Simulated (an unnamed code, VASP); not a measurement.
## Sc2GeTe4 in VASP and in the unnamed code

```xyz
7
Lattice="7.7689 -2.0938 0.0918 7.7689 2.0938 0.0918 -3.2365 0.0000 6.4653" Properties=species:S:1:pos:R:3 pbc="T T T"
Sc    9.1794    0.0000    4.7976
Sc    3.1218    0.0000    1.8513
Ge    0.0000    0.0000    0.0000
Te    0.4165    0.0000    2.9825
Te   11.8847    0.0000    3.6664
Te    6.7152    0.0000    6.4409
Te    5.5860    0.0000    0.2080
```

Alike in both runs: functional PBE; k mesh 4 × 4 × 3; occupations gaussian, width 0.2 eV; no spin polarisation.

The unnamed code relaxed the structure, and its values are those at the end. VASP's run is a single point on that final structure, the one shown.

|  | VASP | unnamed code |
| --- | --- | --- |
| version | VASP 6.6.1 | unnamed code |
| potentials or method | VASP PAW PBE potentials, release 64 (Sc_sv, Ge_d, Te) | scalar-relativistic, plane waves, PAW |
| plane-wave cutoff (eV) | 520 | 420 |
| valence electrons in the cell | 60 | 100 |

```csv
,VASP,unnamed code,unnamed code less VASP
gap on the k mesh at the Fermi level (eV),0.47,0.47,+0.008
least direct gap on the mesh (eV),0.67,0.67,+0.008
pressure (GPa),0.1,0.0,-0.06
rms of the force components (eV/Å),0.010,0.007,-0.0031
```

VASP's potentials hold 60 valence electrons a cell and the unnamed code's 100, so a difference there can come from the potentials and not from the codes.

Neither program's run includes spin-orbit coupling.

Time and hardware:

|  | VASP | unnamed code |
| --- | --- | --- |
| wall time | not given | 90 s |
| run on | 1 core | 1 thread |
| processor | virtual AMD Turin | Arm Neoverse V1 |
| launch command | `mpirun -np 1 vasp_std > vasp.out` | `dft run input.yaml --threads 1 --pin off --max-ram 2560MiB --backend cpu --events-out ev --progress --plain --runs-dir out` |

Each run was timed once on a host shared with other jobs, which can slow it. The unnamed code's time covers its whole relaxation, of 6 steps. The unnamed code was a development build. These times show the scale of the cost.
